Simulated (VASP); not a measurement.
# Fe2Ge (P6_3/mmc) in VASP: single point with LDA

Aim: the single point of Fe2Ge with LDA.

All numbers are computed with VASP 6.6.1; they aren't measurements. Logs are shortened: lines on timing, memory, paths and dates and some standing lists are left out, and cuts for length are marked.

### Step 1. The cell of the first run

The structure is hexagonal, space group P6_3/mmc (No. 194). Conventional cell: a = 4.058 Å, b = 4.058 Å, c = 4.906 Å, α = 90.00°, β = 90.00°, γ = 120.00°. Within 3.2 Å of Fe (site symmetry -3m) lie 8 Fe at 2.45 to 2.64 Å and 6 Ge at 2.64 Å. Within 3.1 Å of Fe (site symmetry -6m2) lie 5 Ge at 2.34 to 2.45 Å and 6 Fe at 2.64 Å. Within 3.1 Å of Ge (site symmetry -6m2) lie 11 Fe at 2.34 to 2.64 Å.

### Step 2. Single point, LDA, collinear spin, ferromagnetic start (11.66 Å³/atom)

INCAR reads:

```
ALGO = Normal ; EDIFF = 1E-6
ENCUT = 520 ; ISIF = 2
ISMEAR = 0 ; ISPIN = 2
LASPH = T ; LCHARG = F
LMAXMIX = 4 ; LORBIT = 11
LREAL = F ; LWAVE = F
MAGMOM = 2.33 2.33 1.19 1.19 0 0 ; NBANDS = 43
NELM = 150 ; PREC = Accurate
SIGMA = 0.05
```

KPOINTS reads:

```
k-points
0
Gamma
  12 12 8
```

POSCAR reads:

```
Fe2Ge
1.0
    4.0578597085      0.0000000000      0.0000000000
   -2.0289298543      3.5142095926      0.0000000000
    0.0000000000      0.0000000000      4.9058943299
Fe Ge
4 2
Direct
    0.0000000000      0.0000000000      0.0000000000
    0.0000000000      0.0000000000      0.5000000000
    0.6666666667      0.3333333333      0.7500000000
    0.3333333333      0.6666666667      0.2500000000
    0.6666666667      0.3333333333      0.2500000000
    0.3333333333      0.6666666667      0.7500000000
```

Potentials or basis: VASP PAW LDA potentials, release 64 (Fe, Ge_d).

Command:

```sh
cat potpaw_LDA.64/Fe/POTCAR potpaw_LDA.64/Ge_d/POTCAR > POTCAR
mpirun -np 1 vasp_std > vasp.out
```

OUTCAR:

```text
EDIFF = 1E-6
   ENCUT = 520
   ISIF = 2
   ISMEAR = 0
   ISPIN = 2
   LASPH = T
   LORBIT = 11
   LREAL = F
   NELM = 150
   PREC = Accurate

 ion  position               nearest neighbor table
   1  0.000  0.000  0.000-   2 2.45   2 2.45   4 2.64   5 2.64   6 2.64   3 2.64   3 2.64   5 2.64
                             4 2.64   6 2.64   3 2.64   5 2.64   4 2.64   6 2.64
   2  0.000  0.000  0.500-   1 2.45   1 2.45   4 2.64   5 2.64   6 2.64   3 2.64   3 2.64   5 2.64
                             4 2.64   6 2.64   3 2.64   5 2.64   4 2.64   6 2.64
   3  0.667  0.333  0.750-   6 2.34   6 2.34   6 2.34   5 2.45   5 2.45   1 2.64   2 2.64   1 2.64
                             2 2.64   1 2.64   2 2.64
   4  0.333  0.667  0.250-   5 2.34   5 2.34   5 2.34   6 2.45   6 2.45   1 2.64   2 2.64   2 2.64
                             1 2.64   2 2.64   1 2.64
   5  0.667  0.333  0.250-   4 2.34   4 2.34   4 2.34   3 2.45   3 2.45   1 2.64   2 2.64   1 2.64
                             2 2.64   1 2.64   2 2.64
   6  0.333  0.667  0.750-   3 2.34   3 2.34   3 2.34   4 2.45   4 2.45   1 2.64   2 2.64   2 2.64
                             1 2.64   2 2.64   1 2.64

  LATTYP: Found a hexagonal cell.
 ALAT       =     4.0578597085
 C/A-ratio  =     1.2089856925

  Lattice vectors:

 A1 = (   4.0578597085,   0.0000000000,   0.0000000000)
 A2 = (  -2.0289298543,   3.5142095926,   0.0000000000)
 A3 = (   0.0000000000,   0.0000000000,   4.9058943299)

Analysis of symmetry for initial positions (statically):
=====================================================================
 Subroutine PRICEL returns:
 Original cell was already a primitive cell.

 Routine SETGRP: Setting up the symmetry group for a
 hexagonal supercell.

 Subroutine GETGRP returns: Found 24 space group operations
 (whereof 12 operations were pure point group operations)
 out of a pool of 24 trial point group operations.

The static configuration has the point symmetry D_3d.
 The point group associated with its full space group is D_6h.

Analysis of symmetry for dynamics (positions and initial velocities):
=====================================================================
 Subroutine PRICEL returns:
 Original cell was already a primitive cell.

 Routine SETGRP: Setting up the symmetry group for a
 hexagonal supercell.

 Subroutine GETGRP returns: Found 24 space group operations
 (whereof 12 operations were pure point group operations)
 out of a pool of 24 trial point group operations.

The dynamic configuration has the point symmetry D_3d.
 The point group associated with its full space group is D_6h.

Analysis of structural, dynamic, and magnetic symmetry:
=====================================================================
 Subroutine PRICEL returns:
 Original cell was already a primitive cell.

 Routine SETGRP: Setting up the symmetry group for a
 hexagonal supercell.

 Subroutine GETGRP returns: Found 24 space group operations
 (whereof 12 operations were pure point group operations)
 out of a pool of 24 trial point group operations.

The overall configuration has the point symmetry D_3d.
 The point group associated with its full space group is D_6h.

 Subroutine INISYM returns: Found 24 space group operations
 (whereof 12 operations are pure point group operations),
 and found     1 'primitive' translations

----------------------------------------------------------------------------------------

                                     Primitive cell

  volume of cell :      69.9589

  direct lattice vectors                    reciprocal lattice vectors
     4.057859708  0.000000000  0.000000000     0.246435331  0.142279505  0.000000000
    -2.028929854  3.514209593  0.000000000     0.000000000  0.284559009  0.000000000
     0.000000000  0.000000000  4.905894330     0.000000000  0.000000000  0.203836433

  length of vectors
     4.057859708  4.057859709  4.905894330     0.284559009  0.284559009  0.203836433

  position of ions in fractional coordinates (direct lattice)
     0.000000000  0.000000000  0.000000000
     0.000000000  0.000000000  0.500000000
     0.666666667  0.333333333  0.750000000
     0.333333333  0.666666667  0.250000000
     0.666666667  0.333333333  0.250000000
     0.333333333  0.666666667  0.750000000

  ion indices of the primitive-cell ions
   primitive index   ion index
                 1           1
                 2           2
                 3           3
                 4           4
                 5           5
                 6           6

----------------------------------------------------------------------------------------

 KPOINTS: k-points

Automatic generation of k-mesh.
 Grid dimensions read from file:
 generate k-points for:   12   12    8

 Generating k-lattice:

  Cartesian coordinates                     Fractional coordinates (reciprocal lattice)
     0.020536278  0.011856625  0.000000000     0.083333333 -0.000000000  0.000000000
     0.000000000  0.023713251  0.000000000     0.000000000  0.083333333  0.000000000
     0.000000000  0.000000000  0.025479554     0.000000000  0.000000000  0.125000000

  Length of vectors
     0.023713251  0.023713251  0.025479554

  Shift w.r.t. Gamma in fractional coordinates (k-lattice)
     0.000000000  0.000000000  0.000000000

 Subroutine IBZKPT returns following result:
 ===========================================

 Found     95 irreducible k-points:

 Following reciprocal coordinates:
            Coordinates               Weight
  0.000000  0.000000  0.000000      1.000000
  0.083333  0.000000  0.000000      6.000000
  0.166667  0.000000  0.000000      6.000000
  0.250000  0.000000  0.000000      6.000000
  0.333333  0.000000  0.000000      6.000000
  0.416667  0.000000  0.000000      6.000000
[... 16 lines left out ...]
  0.250000  0.000000  0.125000     12.000000
  0.333333  0.000000  0.125000     12.000000
 [... further k-points ...]
   k-points           NKPTS =     95   k-points in BZ     NKDIM =     95   number of bands    NBANDS=     43
   number of dos      NEDOS =    301   number of ions     NIONS =      6
   total plane-waves  NPLWV =  32400
   dimension x,y,z NGX =    30 NGY =   30 NGZ =   36
   dimension x,y,z NGXF=    60 NGYF=   60 NGZF=   72
   ions per type =               4   2
   NGX,Y,Z   is equivalent  to a cutoff of  12.29, 12.29, 12.20 a.u.
   NGXF,Y,Z  is equivalent  to a cutoff of  24.58, 24.58, 24.40 a.u.
 SYSTEM =  unknown system
   PREC   = accura    normal or accurate (medium, high low for compatibility)
   ISTART =      0    job   : 0-new  1-cont  2-samecut
   ICHARG =      2    charge: 1-file 2-atom 10-const
   ISPIN  =      2    spin polarized calculation?
   LNONCOLLINEAR =      F non collinear calculations
   LSORBIT =      F    spin-orbit coupling
   LASPH  =      T    aspherical Exc in radial PAW
   ENCUT  =  520.0 eV  38.22 Ry    6.18 a.u.   7.54  7.54  9.12*2*pi/ulx,y,z
   NELM   =    150;   NELMIN=  2; NELMDL= -5     # of ELM steps
   EDIFF  = 0.1E-05   stopping-criterion for ELM
   LREAL  =      F    real-space projection
   EDIFFG = 0.1E-04   stopping-criterion for IOM
   NSW    =      0    number of steps for IOM
   IBRION =     -1    ionic relax: 0-MD 1-quasi-New 2-CG
   NFREE  =      0    steps in history (QN), initial steepest desc. (CG)
   ISIF   =      2    stress and relaxation
   ISYM   =      2    0-nonsym 1-usesym 2-fastsym
   POTIM  = 0.5000    time-step for ionic-motion
   TEBEG  =    0.0;   TEEND  =   0.0 temperature during run
   PSTRESS=    0.0 pullay stress
   NELECT =      60.0000    total number of electrons
   NUPDOWN=      -1.0000    fix difference up-down
   EMIN   =  10.00;   EMAX   =-10.00  energy-range for DOS
   EFERMI =   0.00;   METHOD = LEGACY
   ISMEAR =     0;   SIGMA  =   0.05  broadening in eV -4-tet -1-fermi 0-gaus
   EFERMI_NEDOS =   21; number of points for ismear=-14 and -15
   IALGO  =     38    algorithm
   IMIX   =      4    mixing-type and parameters
     AMIX     =   0.40;   BMIX     =  1.00
     AMIX_MAG =   1.60;   BMIX_MAG =  1.00
  volume/ion in A,a.u.               =      11.66        78.68
  Fermi-wavevector in a.u.,A,eV,Ry     =   1.555408  2.939295 32.916488  2.419294
  Thomas-Fermi vector in A             =   2.659353
   LORBIT       =     11    0 simple, 1 ext, 2 COOP (PROOUT), +10 PAW based schemes
   GGA     = CA    functional components
   LHFCALC =     F    Hartree Fock is set to
   AEXX    =    0.0000 exact exchange contribution
   IVDW    =     0    specifies the selected vdW correction
   LEPSILON=     F    determine dielectric tensor
   LRPA    =     F    only Hartree local field effects (RPA)
 spin polarized calculation
 Gauss-broadening in eV      SIGMA  =   0.05
  energy-cutoff  :      520.00
  volume of cell :       69.96
 maximum number of plane-waves:      1914
   NGX = 15   NGY = 15   NGZ = 19

 number of electron      59.9999988 magnetization       6.3160370

 Free energy of the ion-electron system (eV)
  ---------------------------------------------------
  ext. energy  EPLUGINS =         0.00000000
  ---------------------------------------------------
  free energy    TOTEN  =       -48.03534480 eV

  energy without entropy =      -48.02755327  energy(sigma->0) =      -48.03144903

 E-fermi :   8.0152     XC(G=0): -13.5898

 val. band max:        8.0120335691   @ k =   0.1667   0.0833   0.0000
 cond. band min:       8.0169239865   @ k =   0.5000   0.0000   0.5000
 fundamental gap:      0.0048904174
 Fermi energy:         8.0151621936

 spin component 1

 k-point     1 :       0.0000    0.0000    0.0000
  band No.  band energies     occupation
      1     -16.7086      1.00000
      2     -16.7017      1.00000
      3     -16.6765      1.00000
      4     -16.6765      1.00000
      5     -16.6537      1.00000
      6     -16.6537      1.00000
[... 34 lines left out ...]
     41      12.9196      0.00000
     42      12.9196      0.00000

 k-point     2 :       0.0833    0.0000    0.0000
  band No.  band energies     occupation
      1     -16.7084      1.00000
      2     -16.7015      1.00000
      3     -16.6768      1.00000
      4     -16.6760      1.00000
      5     -16.6544      1.00000
      6     -16.6541      1.00000
[... 979 lines left out ...]
     41      15.2480      0.00000
     42      15.3026      0.00000

 k-point    24 :       0.3333    0.0000    0.1250
  band No.  band energies     occupation
      1     -16.7043      1.00000
      2     -16.6992      1.00000
      3     -16.6781      1.00000
      4     -16.6717      1.00000
      5     -16.6603      1.00000
      6     -16.6555      1.00000
[... 34 lines left out ...]
     41      15.7576      0.00000
     42      16.0701      0.00000

 [... further k-points ...]

 spin component 2

 k-point     1 :       0.0000    0.0000    0.0000
  band No.  band energies     occupation
      1     -16.7166      1.00000
      2     -16.7098      1.00000
      3     -16.6871      1.00000
      4     -16.6871      1.00000
      5     -16.6594      1.00000
      6     -16.6594      1.00000
[... 34 lines left out ...]
     41      13.0914      0.00000
     42      13.0914      0.00000

 k-point     2 :       0.0833    0.0000    0.0000
  band No.  band energies     occupation
      1     -16.7164      1.00000
      2     -16.7096      1.00000
      3     -16.6873      1.00000
      4     -16.6866      1.00000
      5     -16.6601      1.00000
      6     -16.6598      1.00000
[... 979 lines left out ...]
     41      15.8134      0.00000
     42      15.8332      0.00000

 k-point    24 :       0.3333    0.0000    0.1250
  band No.  band energies     occupation
      1     -16.7123      1.00000
      2     -16.7073      1.00000
      3     -16.6886      1.00000
      4     -16.6820      1.00000
      5     -16.6662      1.00000
      6     -16.6615      1.00000
[... 34 lines left out ...]
     41      16.3036      0.00000
     42      16.5703      0.00000

 [... further k-points ...]

 [bands above 42 left out]

------------------------ aborting loop because EDIFF is reached ----------------------------------------

  FORCE on cell =-STRESS in cart. coord.  units (eV):
  Direction    XX          YY          ZZ          XY          YZ          ZX
  --------------------------------------------------------------------------------------
  -------------------------------------------------------------------------------------
  Total       -3.3535125     -3.3535125     -3.4842942      0.0000000      0.0000000     -0.0000000
  in kB      -76.8011348    -76.8011348    -79.7962583      0.0000000      0.0000000     -0.0000000
  external PRESSURE =     -77.7995093 kB  Pullay stress =       0.0000000 kB

 VOLUME and BASIS-vectors are now :
 -----------------------------------------------------------------------------
  energy-cutoff  :      520.00
  volume of cell :       69.96
      direct lattice vectors                 reciprocal lattice vectors
     4.057859708  0.000000000  0.000000000     0.246435331  0.142279505  0.000000000
    -2.028929854  3.514209593  0.000000000     0.000000000  0.284559009  0.000000000
     0.000000000  0.000000000  4.905894330     0.000000000  0.000000000  0.203836433

 POSITION                                       TOTAL-FORCE (eV/Angst)
 -----------------------------------------------------------------------------------
      0.00000      0.00000      0.00000        -0.000000      0.000000      0.000000
      0.00000      0.00000      2.45295        -0.000000      0.000000      0.000000
      2.02893      1.17140      3.67942        -0.000000     -0.000000      0.000000
     -0.00000      2.34281      1.22647        -0.000000      0.000000      0.000000
      2.02893      1.17140      1.22647        -0.000000      0.000000      0.000000
     -0.00000      2.34281      3.67942         0.000000     -0.000000      0.000000
 -----------------------------------------------------------------------------------
    total drift:                               -0.000000      0.000000     -0.000000

  FREE ENERGIE OF THE ION-ELECTRON SYSTEM (eV)
  ---------------------------------------------------
  free  energy   TOTEN  =       -48.0353448033 eV

  energy  without entropy=      -48.0275532661  energy(sigma->0) =      -48.03144903

 total charge

# of ion       s       p       d       tot
------------------------------------------
    1        0.411   0.512   6.331   7.253
    2        0.411   0.512   6.331   7.253
    3        0.433   0.524   6.573   7.529
    4        0.433   0.524   6.573   7.529
    5        1.103   1.361  10.133  12.597
    6        1.103   1.361  10.133  12.597
--------------------------------------------------
tot          3.893   4.792  46.073  54.759

 magnetization (x)

# of ion       s       p       d       tot
------------------------------------------
    1       -0.000   0.008   2.094   2.102
    2       -0.000   0.008   2.094   2.102
    3        0.004  -0.000   1.072   1.076
    4        0.004  -0.000   1.072   1.076
    5       -0.001  -0.059   0.008  -0.052
    6       -0.001  -0.059   0.008  -0.052
--------------------------------------------------
tot          0.005  -0.103   6.349   6.251
```

Run time: 6.9 min. Hardware: 1 thread of Oxide Virtual Turin-like, shared host; peak memory 0.42 GiB.

What came out:

```yaml
Free_energy: -48.0353 eV
Pressure: -7.8 GPa
Net_moment: 6.32 μB per cell
Site_moments: Fe +2.10, +1.08 (each value once); Ge -0.05 μB
Valence_electrons_inside_the_program's_atomic_spheres: Fe 7.25, 7.53 (each value once); Ge 12.60
```

Caveat: the cell stands under tension.
